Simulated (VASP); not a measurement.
Wanted: the native input for a VASP 6.6.1 run.

```yaml
Task: electric field gradients
Functional: PBE
Potentials_or_basis: VASP PAW PBE potentials, release 64 (Ba_sv, Zn, P, F)
Cutoff: 520 eV
k_mesh: 8 × 8 × 4
Occupations: fermi-dirac, width 0.05 eV
Spin: no spin polarisation
Dipole_correction: no
Further_INCAR_settings: ALGO = Normal; EDIFF = 1e-08; NBANDS = 44
```

The structure of BaZnPF lies in POSCAR:

```
BaZnPF
1.0
    4.1563400000      0.0000000000      0.0000000000
    0.0000000000      4.1563400000      0.0000000000
    0.0000000000      0.0000000000      9.4574300000
Ba Zn P F
2 2 2 2
Direct
    0.5000000000      0.0000000000      0.3317700000
    0.0000000000      0.5000000000      0.6682300000
    0.5000000000      0.5000000000      0.0000000000
    0.0000000000      0.0000000000      0.0000000000
    0.0000000000      0.5000000000      0.1491000000
    0.5000000000      0.0000000000      0.8509000000
    0.5000000000      0.5000000000      0.5000000000
    0.0000000000      0.0000000000      0.5000000000
```

These files were run (other wordings do the same):

INCAR

```
PREC = Accurate
ENCUT = 520
EDIFF = 1E-8
ISMEAR = -1
SIGMA = 0.05
LREAL = False
LASPH = True
NELM = 100
ALGO = Normal
ISIF = 2
LWAVE = False
LCHARG = False
GGA = PE
LEFG = True
NBANDS = 44
```

KPOINTS

```
regular mesh
0
Gamma
  8 8 4
```

Potentials or basis: VASP PAW PBE potentials, release 64 (Ba_sv, Zn, P, F).

The run is started by

```console
$ cat potpaw_PBE.64/Ba_sv/POTCAR potpaw_PBE.64/Zn/POTCAR potpaw_PBE.64/P/POTCAR potpaw_PBE.64/F/POTCAR > POTCAR
$ mpirun -np 1 vasp_std > vasp.out
```

Results of the run:

```json
{
 "Pressure": "1.8 GPa",
 "Largest force": "0.288 eV/Å",
 "Band gap on the k mesh": "0.45 eV",
 "Largest electric field gradient by atom": "Ba -9.3; Zn -0.2; P -14.3; F +12.7 V/Å²"
}
```

Caveat: semilocal functionals underestimate gaps, and a narrow one can read as zero; without QUAD_EFG the Cq values of the log hold for a quadrupole moment of 1 mb, not for the nuclei; spin-orbit coupling is left out, which moves the levels of the heavy elements.

Run time: 6.6 min on 1 thread of Intel Xeon 8481C (shared host), peak memory 0.46 GiB.
